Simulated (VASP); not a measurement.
Here is a VASP 6.6.1 calculation.

The input POSCAR:

```
TaSb
1.0
    0.0000000000      3.0614779486      3.1239570904
    3.1239570904      0.0000000000      3.1239570904
    3.1239570904      3.0614779486      0.0000000000
Ta Sb
1 1
Direct
    0.0000000000      0.0000000000      0.0000000000
    0.2500000000      0.2500000000      0.2500000000
```

The input INCAR.step1:

```
SYSTEM = TaSb
ALGO = Normal
EDIFF = 1E-4
ENCUT = 520
GGA = PE
ISMEAR = 0
LASPH = .TRUE.
LCHARG = .FALSE.
LREAL = .FALSE.
LWAVE = .TRUE.
NBANDS = 15
NELM = 80
PREC = Accurate
SIGMA = 0.05
```

The input INCAR.step2:

```
SYSTEM = TaSb
ALGO = Normal
EDIFF = 1E-6
ENCUT = 520
ISIF = 2
ISMEAR = 0
ISTART = 1
LASPH = .TRUE.
LCHARG = .TRUE.
LELF = .TRUE.
LMIXTAU = .TRUE.
LREAL = .FALSE.
LVHAR = .TRUE.
LWAVE = .FALSE.
METAGGA = R2SCAN
NBANDS = 15
NELM = 80
PREC = Accurate
SIGMA = 0.05
```

Contents of KPOINTS:

```
k-points
0
G
  10 10 10
  0 0 0
```

Potentials or basis: VASP PAW PBE potentials, release 64 (Ta_pv, Sb).

The run is started by

```console
$ cat potpaw_PBE.64/Ta_pv/POTCAR potpaw_PBE.64/Sb/POTCAR > POTCAR
$ cp INCAR.step1 INCAR
$ mpirun -np 1 vasp_std > vasp.out
$ cp INCAR.step2 INCAR
$ mpirun -np 1 vasp_std > vasp.out
```

**Question.** What does it give for the band gap on the k mesh?

**Answer.** Zero (bands 8 and 9 overlap by 0.31 eV).

**Question.** Estimate the pressure.

**Answer.** 1.9 GPa.

Stress tensor (GPa, compression positive):
```
1.89 0.00 0.00
0.00 1.78 0.00
0.00 0.00 1.89
```

Caveat: the PAW data sets were made with another functional, which shifts forces and pressure a little; spin-orbit coupling is left out, which moves the levels of the heavy elements.

The r2SCAN single point behind this (2 atoms in its input) took 4.2 min of wall time on one MPI rank of Intel Xeon Platinum 8259CL (Skylake/Cascade Lake). The host was shared with other jobs.
